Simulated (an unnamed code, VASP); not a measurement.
**BeCd2S3: VASP beside the unnamed code**

```
Be Cd S
1.0
     3.93239    0.00000    0.00000
    -1.96619    3.40555    0.00000
     0.00000    0.00000    9.85829
Be Cd S
1 2 3
Direct
  0.00000 0.00000 0.00604
  0.66667 0.33333 0.68845
  0.33333 0.66667 0.32288
  0.33333 0.66667 0.57745
  0.00000 0.00000 0.21482
  0.66667 0.33333 0.94536
```

Alike in both runs: functional PBE; k mesh 4 × 4 × 2; occupations gaussian, width 0.15 eV; no spin polarisation.

The unnamed code relaxed the structure, and its values are those at the end. VASP's run is a single point on that final structure, the one shown.

|  | VASP | unnamed code |
| --- | --- | --- |
| version | VASP 6.6.1 | unnamed code |
| potentials or method | VASP PAW PBE potentials, release 64 (Be, Cd, S) | scalar-relativistic, plane waves, PAW |
| plane-wave cutoff (eV) | 600 | 420 |
| valence electrons in the cell | 44 | 60 |

The unnamed code gave:

- gap on the k mesh at the Fermi level (eV): 1.54
- least direct gap on the mesh (eV): 1.54
- pressure (GPa): 0.0
- rms of the force components (eV/Å): 0.006

Question: Estimate VASP's values.

Answer: gap on the k mesh at the Fermi level (eV): 1.55; least direct gap on the mesh (eV): 1.55; pressure (GPa): 0.3; rms of the force components (eV/Å): 0.017.

VASP's potentials hold 44 valence electrons a cell and the unnamed code's 60, so a difference there can come from the potentials and not from the codes.

The k mesh is coarse, so the values compare programs but aren't converged.

How long it took:

|  | VASP | unnamed code |
| --- | --- | --- |
| wall time | not given | 18 s |
| run on | 1 core | 1 thread |
| processor | Intel Xeon 8259CL | Intel Xeon at 2.7 GHz |
| launch command | `mpirun -np 1 vasp_std > vasp.out` | `dft run input.yaml --threads 1 --pin off --max-ram 2560MiB --backend cpu --events-out ev --progress --plain --runs-dir out` |

Each run was timed once on a host shared with other jobs, which can slow it. The unnamed code's time covers its whole relaxation, of 6 steps. The unnamed code was a development build. These times show the scale of the cost.
